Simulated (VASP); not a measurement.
# SrTiO3 (Pm-3m) in VASP: single point with LDA

Aim: the single point of SrTiO3 with LDA.

All numbers are computed with VASP 6.6.1; they aren't measurements. Logs are shortened: lines on timing, memory, paths and dates and some standing lists are left out, and cuts for length are marked.

**1. The cell of the first run**

The structure is cubic, space group Pm-3m (No. 221). Conventional cell: a = 3.855 Å, b = 3.855 Å, c = 3.855 Å, α = 90.00°, β = 90.00°, γ = 90.00°. Within 3.6 Å of Sr (site symmetry m-3m) lie 12 O at 2.73 Å and 8 Ti at 3.34 Å. Within 2.6 Å of O (site symmetry 4/mmm) lie 2 Ti at 1.93 Å. Within 2.6 Å of Ti (site symmetry m-3m) lie 6 O at 1.93 Å.

**2. Single point, LDA**

Contents of INCAR:

```
  ALGO = Normal
  EDIFF = 1E-6
  ENCUT = 600
  GGA_COMPAT = F
  ISIF = 2
  ISMEAR = 0
  LASPH = T
  LCHARG = T
  LELF = T
  LREAL = F
  LVHAR = T
  LWAVE = F
  NBANDS = 28
  NELM = 120
  PREC = Accurate
  SIGMA = 0.02
```

Contents of KPOINTS:

```
k-points
0
Gamma
  8 8 8
```

Contents of POSCAR:

```
SrTiO3
1.0
    3.8547971428      0.0000000000      0.0000000000
    0.0000000000      3.8547971428      0.0000000000
    0.0000000000      0.0000000000      3.8547971428
Sr O Ti
1 3 1
Direct
    0.0000000000      0.0000000000      0.0000000000
    0.5000000000      0.5000000000      0.0000000000
    0.0000000000      0.5000000000      0.5000000000
    0.5000000000      0.0000000000      0.5000000000
    0.5000000000      0.5000000000      0.5000000000
```

Potentials or basis: VASP PAW LDA potentials, release 64 (Sr_sv, O, Ti_sv).

The run is started by

```bash
> cat potpaw_LDA.64/Sr_sv/POTCAR potpaw_LDA.64/O/POTCAR potpaw_LDA.64/Ti_sv/POTCAR > POTCAR
> mpirun -np 1 vasp_std > vasp.out
```

OUTCAR:

```text
EDIFF = 1E-6
   ENCUT = 600
   ISIF = 2
   ISMEAR = 0
   LASPH = T
   LREAL = F
   NELM = 120
   PREC = Accurate

 ion  position               nearest neighbor table
   1  0.000  0.000  0.000-   2 2.73   3 2.73   4 2.73   3 2.73   4 2.73   2 2.73   3 2.73   3 2.73
                             2 2.73   4 2.73   4 2.73   2 2.73   5 3.34   5 3.34   5 3.34   5 3.34
   2  0.500  0.500  0.000-   5 1.93   5 1.93   1 2.73   1 2.73   1 2.73   1 2.73
   3  0.000  0.500  0.500-   5 1.93   5 1.93   1 2.73   1 2.73   1 2.73   1 2.73
   4  0.500  0.000  0.500-   5 1.93   5 1.93   1 2.73   1 2.73   1 2.73   1 2.73
   5  0.500  0.500  0.500-   2 1.93   3 1.93   4 1.93   2 1.93   4 1.93   3 1.93   1 3.34   1 3.34
                             1 3.34   1 3.34   1 3.34   1 3.34   1 3.34   1 3.34

  LATTYP: Found a simple cubic cell.
 ALAT       =     3.8547971428

  Lattice vectors:

 A1 = (   3.8547971428,   0.0000000000,   0.0000000000)
 A2 = (   0.0000000000,   3.8547971428,   0.0000000000)
 A3 = (   0.0000000000,   0.0000000000,   3.8547971428)

Analysis of symmetry for initial positions (statically):
=====================================================================
 Subroutine PRICEL returns:
 Original cell was already a primitive cell.

 Routine SETGRP: Setting up the symmetry group for a
 simple cubic supercell.

 Subroutine GETGRP returns: Found 48 space group operations
 (whereof 48 operations were pure point group operations)
 out of a pool of 48 trial point group operations.

The static configuration has the point symmetry O_h .

Analysis of symmetry for dynamics (positions and initial velocities):
=====================================================================
 Subroutine PRICEL returns:
 Original cell was already a primitive cell.

 Routine SETGRP: Setting up the symmetry group for a
 simple cubic supercell.

 Subroutine GETGRP returns: Found 48 space group operations
 (whereof 48 operations were pure point group operations)
 out of a pool of 48 trial point group operations.

The dynamic configuration has the point symmetry O_h .

 Subroutine INISYM returns: Found 48 space group operations
 (whereof 48 operations are pure point group operations),
 and found     1 'primitive' translations

----------------------------------------------------------------------------------------

                                     Primitive cell

  volume of cell :      57.2802

  direct lattice vectors                    reciprocal lattice vectors
     3.854797143  0.000000000  0.000000000     0.259417023  0.000000000  0.000000000
     0.000000000  3.854797143  0.000000000     0.000000000  0.259417023  0.000000000
     0.000000000  0.000000000  3.854797143     0.000000000  0.000000000  0.259417023

  length of vectors
     3.854797143  3.854797143  3.854797143     0.259417023  0.259417023  0.259417023

  position of ions in fractional coordinates (direct lattice)
     0.000000000  0.000000000  0.000000000
     0.500000000  0.500000000  0.000000000
     0.000000000  0.500000000  0.500000000
     0.500000000  0.000000000  0.500000000
     0.500000000  0.500000000  0.500000000

  ion indices of the primitive-cell ions
   primitive index   ion index
                 1           1
                 2           2
                 3           3
                 4           4
                 5           5

----------------------------------------------------------------------------------------

 KPOINTS: k-points

Automatic generation of k-mesh.
 Grid dimensions read from file:
 generate k-points for:    8    8    8

 Generating k-lattice:

  Cartesian coordinates                     Fractional coordinates (reciprocal lattice)
     0.032427128  0.000000000  0.000000000     0.125000000  0.000000000  0.000000000
     0.000000000  0.032427128  0.000000000     0.000000000  0.125000000  0.000000000
     0.000000000  0.000000000  0.032427128     0.000000000  0.000000000  0.125000000

  Length of vectors
     0.032427128  0.032427128  0.032427128

  Shift w.r.t. Gamma in fractional coordinates (k-lattice)
     0.000000000  0.000000000  0.000000000

 Subroutine IBZKPT returns following result:
 ===========================================

 Found     35 irreducible k-points:

 Following reciprocal coordinates:
            Coordinates               Weight
  0.000000  0.000000  0.000000      1.000000
  0.125000  0.000000  0.000000      6.000000
  0.250000  0.000000  0.000000      6.000000
  0.375000  0.000000  0.000000      6.000000
  0.500000  0.000000  0.000000      3.000000
  0.125000  0.125000  0.000000     12.000000
[... 16 lines left out ...]
  0.375000  0.375000  0.125000     24.000000
  0.500000  0.375000  0.125000     24.000000
 [... further k-points ...]
   k-points           NKPTS =     35   k-points in BZ     NKDIM =     35   number of bands    NBANDS=     28
   number of dos      NEDOS =    301   number of ions     NIONS =      5
   total plane-waves  NPLWV =  32768
   dimension x,y,z NGX =    32 NGY =   32 NGZ =   32
   dimension x,y,z NGXF=    64 NGYF=   64 NGZF=   64
   ions per type =               1   3   1
   NGX,Y,Z   is equivalent  to a cutoff of  13.80, 13.80, 13.80 a.u.
   NGXF,Y,Z  is equivalent  to a cutoff of  27.60, 27.60, 27.60 a.u.
 SYSTEM =  unknown system
   PREC   = accura    normal or accurate (medium, high low for compatibility)
   ISTART =      0    job   : 0-new  1-cont  2-samecut
   ICHARG =      2    charge: 1-file 2-atom 10-const
   ISPIN  =      1    spin polarized calculation?
   LNONCOLLINEAR =      F non collinear calculations
   LSORBIT =      F    spin-orbit coupling
   LASPH  =      T    aspherical Exc in radial PAW
   ENCUT  =  600.0 eV  44.10 Ry    6.64 a.u.   7.70  7.70  7.70*2*pi/ulx,y,z
   NELM   =    120;   NELMIN=  2; NELMDL= -5     # of ELM steps
   EDIFF  = 0.1E-05   stopping-criterion for ELM
   LREAL  =      F    real-space projection
   EDIFFG = 0.1E-04   stopping-criterion for IOM
   NSW    =      0    number of steps for IOM
   IBRION =     -1    ionic relax: 0-MD 1-quasi-New 2-CG
   NFREE  =      0    steps in history (QN), initial steepest desc. (CG)
   ISIF   =      2    stress and relaxation
   ISYM   =      2    0-nonsym 1-usesym 2-fastsym
   POTIM  = 0.5000    time-step for ionic-motion
   TEBEG  =    0.0;   TEEND  =   0.0 temperature during run
   PSTRESS=    0.0 pullay stress
   NELECT =      40.0000    total number of electrons
   NUPDOWN=      -1.0000    fix difference up-down
   EMIN   =  10.00;   EMAX   =-10.00  energy-range for DOS
   EFERMI =   0.00;   METHOD = LEGACY
   ISMEAR =     0;   SIGMA  =   0.02  broadening in eV -4-tet -1-fermi 0-gaus
   EFERMI_NEDOS =   21; number of points for ismear=-14 and -15
   IALGO  =     38    algorithm
   IMIX   =      4    mixing-type and parameters
     AMIX     =   0.40;   BMIX     =  1.00
     AMIX_MAG =   1.60;   BMIX_MAG =  1.00
  volume/ion in A,a.u.               =      11.46        77.31
  Fermi-wavevector in a.u.,A,eV,Ry     =   1.452424  2.744683 28.701957  2.109534
  Thomas-Fermi vector in A             =   2.569807
   LORBIT       =      0    0 simple, 1 ext, 2 COOP (PROOUT), +10 PAW based schemes
   GGA     = CA    functional components
   LHFCALC =     F    Hartree Fock is set to
   AEXX    =    0.0000 exact exchange contribution
   IVDW    =     0    specifies the selected vdW correction
   LEPSILON=     F    determine dielectric tensor
   LRPA    =     F    only Hartree local field effects (RPA)
 non-spin polarized calculation
 Gauss-broadening in eV      SIGMA  =   0.02
  energy-cutoff  :      600.00
  volume of cell :       57.28
 maximum number of plane-waves:      1936
 NGX is ok and might be reduce to    32
   NGX = 15   NGY = 15   NGZ = 15

 number of electron      39.9999998 magnetization

 Free energy of the ion-electron system (eV)
  ---------------------------------------------------
  ext. energy  EPLUGINS =         0.00000000
  ---------------------------------------------------
  free energy    TOTEN  =       -44.18352814 eV

  energy without entropy =      -44.18352814  energy(sigma->0) =      -44.18352814

 E-fermi :   4.3579     XC(G=0): -11.9985

 val. band max:        4.2045532024   @ k =   0.5000   0.5000   0.5000
 cond. band min:       6.0207547488   @ k =   0.0000   0.0000   0.0000
 fundamental gap:      1.8162015465
 Fermi energy:         4.3578661850

 k-point     1 :       0.0000    0.0000    0.0000
  band No.  band energies     occupation
      1     -51.3643      2.00000
      2     -28.1762      2.00000
      3     -28.0448      2.00000
      4     -28.0448      2.00000
      5     -28.0448      2.00000
      6     -13.0684      2.00000
[... 20 lines left out ...]
     27       9.4728      0.00000
     28      10.5484      0.00000

 k-point     2 :       0.1250    0.0000    0.0000
  band No.  band energies     occupation
      1     -51.3639      2.00000
      2     -28.1935      2.00000
      3     -28.0443      2.00000
      4     -28.0443      2.00000
      5     -28.0359      2.00000
      6     -13.0824      2.00000
[... 20 lines left out ...]
     27       9.7631      0.00000
     28      10.9298      0.00000

 k-point     3 :       0.2500    0.0000    0.0000
  band No.  band energies     occupation
      1     -51.3632      2.00000
      2     -28.2312      2.00000
      3     -28.0429      2.00000
      4     -28.0429      2.00000
      5     -28.0181      2.00000
      6     -13.1758      2.00000
[... 20 lines left out ...]
     27      10.5048      0.00000
     28      11.9568      0.00000

 k-point     4 :       0.3750    0.0000    0.0000
  band No.  band energies     occupation
      1     -51.3625      2.00000
      2     -28.2660      2.00000
      3     -28.0415      2.00000
      4     -28.0415      2.00000
      5     -28.0029      2.00000
      6     -13.3111      2.00000
[... 578 lines left out ...]
     27      12.4199      0.00000
     28      12.7679      0.00000

 k-point    23 :       0.3750    0.3750    0.1250
  band No.  band energies     occupation
      1     -51.3605      2.00000
      2     -28.1867      2.00000
      3     -28.1169      2.00000
      4     -28.0587      2.00000
      5     -28.0474      2.00000
      6     -12.6558      2.00000
[... 20 lines left out ...]
     27      12.5214      0.00000
     28      12.9727      0.00000

 k-point    24 :       0.5000    0.3750    0.1250
  band No.  band energies     occupation
      1     -51.3602      2.00000
      2     -28.1756      2.00000
      3     -28.1164      2.00000
      4     -28.0750      2.00000
      5     -28.0508      2.00000
      6     -12.5591      2.00000
[... 20 lines left out ...]
     27      12.7521      0.00000
     28      13.0931      0.00000

 [... further k-points ...]
[... 5 lines left out ...]
  --------------------------------------------------------------------------------------
  -------------------------------------------------------------------------------------
  Total        0.2810556      0.2810556      0.2810556      0.0000000     -0.0000000      0.0000000
  in kB        7.8613690      7.8613690      7.8613690      0.0000000     -0.0000000      0.0000000
  external PRESSURE =       7.8613690 kB  Pullay stress =       0.0000000 kB

 VOLUME and BASIS-vectors are now :
 -----------------------------------------------------------------------------
  energy-cutoff  :      600.00
  volume of cell :       57.28
      direct lattice vectors                 reciprocal lattice vectors
     3.854797143  0.000000000  0.000000000     0.259417023  0.000000000  0.000000000
     0.000000000  3.854797143  0.000000000     0.000000000  0.259417023  0.000000000
     0.000000000  0.000000000  3.854797143     0.000000000  0.000000000  0.259417023

 POSITION                                       TOTAL-FORCE (eV/Angst)
 -----------------------------------------------------------------------------------
      0.00000      0.00000      0.00000         0.000000      0.000000      0.000000
      1.92740      1.92740      0.00000         0.000000      0.000000      0.000000
      0.00000      1.92740      1.92740         0.000000      0.000000      0.000000
      1.92740      0.00000      1.92740         0.000000      0.000000      0.000000
      1.92740      1.92740      1.92740         0.000000      0.000000      0.000000
 -----------------------------------------------------------------------------------
    total drift:                                0.000000     -0.000000     -0.000000

  FREE ENERGIE OF THE ION-ELECTRON SYSTEM (eV)
  ---------------------------------------------------
  free  energy   TOTEN  =       -44.1835281388 eV

  energy  without entropy=      -44.1835281388  energy(sigma->0) =      -44.18352814
```

Run time: 44 s. Hardware: 1 thread of Intel Xeon 8481C, shared host; peak memory 0.2 GiB.

Results:

| Property | Result |
| --- | --- |
| Free energy | -44.1835 eV |
| Pressure | 0.8 GPa |
| Band gap on the k mesh | 1.82 eV (least direct gap 2.15 eV) |

A k mesh can miss the band edges.
